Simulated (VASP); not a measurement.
Wanted: the native input for a VASP 6.6.1 run.

- Task: single point
- Functional: PBE
- Dispersion: D3(BJ)
- Potentials or basis: VASP PAW PBE potentials, release 64 (Te, Mo_sv)
- Cutoff: 400 eV
- k mesh: 9 × 9 × 2
- Occupations: gaussian, width 0.02 eV
- Spin: no spin polarisation
- Dipole correction: no
- k mesh for the DOS: 14 × 14 × 3
- Occupations for the DOS: tetrahedron
- Further INCAR settings: ALGO = Normal; EDIFF = 1e-06

Crystal: Te2Mo.

```xyz
6
Lattice="3.4966 0.0000 0.0000 -1.7483 3.0281 0.0000 0.0000 0.0000 13.6999" Properties=species:S:1:pos:R:3 pbc="T T T"
Te    0.0000    2.0188    8.4578
Te    1.7483    1.0094    1.6079
Te    0.0000    2.0188   12.0921
Te    1.7483    1.0094    5.2421
Mo    0.0000    2.0188    3.4250
Mo    1.7483    1.0094   10.2750
```

The input as run:

POSCAR

```
Te2Mo
1.0
    3.4966036110      0.0000000000      0.0000000000
   -1.7483018055      3.0281475541      0.0000000000
    0.0000000000      0.0000000000     13.6999443992
Te Mo
4 2
Direct
    0.3333333333      0.6666666667      0.6173630939
    0.6666666667      0.3333333333      0.1173630939
    0.3333333333      0.6666666667      0.8826369061
    0.6666666667      0.3333333333      0.3826369061
    0.3333333333      0.6666666667      0.2500000000
    0.6666666667      0.3333333333      0.7500000000
```

INCAR.step1

```
PREC = Accurate
ENCUT = 400
EDIFF = 1E-6
ISMEAR = 0
SIGMA = 0.02
LREAL = False
LASPH = True
NELM = 120
ALGO = Normal
ISIF = 2
LWAVE = False
LCHARG = True
LMAXMIX = 4
GGA = PE
IVDW = 12
NBANDS = 35
GGA_COMPAT = False
NEDOS = 2001
LORBIT = 11
```

KPOINTS.step1

```
Automatic mesh
0
Gamma
  9 9 2
```

INCAR.step2

```
PREC = Accurate
ENCUT = 400
EDIFF = 1E-6
ISMEAR = -5
SIGMA = 0.02
LREAL = False
LASPH = True
NELM = 120
ALGO = Normal
ISIF = 2
LWAVE = False
LCHARG = False
LMAXMIX = 4
GGA = PE
IVDW = 12
LORBIT = 11
NEDOS = 1001
ICHARG = 11
GGA_COMPAT = False
```

KPOINTS.step2

```
Automatic mesh
0
Gamma
  14 14 3
```

Potentials or basis: VASP PAW PBE potentials, release 64 (Te, Mo_sv).

Command:

```console
$ cat potpaw_PBE.64/Te/POTCAR potpaw_PBE.64/Mo_sv/POTCAR > POTCAR
$ cp INCAR.step1 INCAR
$ cp KPOINTS.step1 KPOINTS
$ mpirun -np 1 vasp_std > vasp.out
$ cp INCAR.step2 INCAR
$ cp KPOINTS.step2 KPOINTS
$ mpirun -np 1 vasp_std > vasp.out
```

Results of the run:

The valence electrons inside the program's atomic spheres are Te 3.43; Mo 12.40 and the dispersion energy per atom is -0.554 eV.

Run time: 2.2 min on 1 thread of Intel Xeon 8481C, with other jobs on the host, peak memory 0.29 GiB.
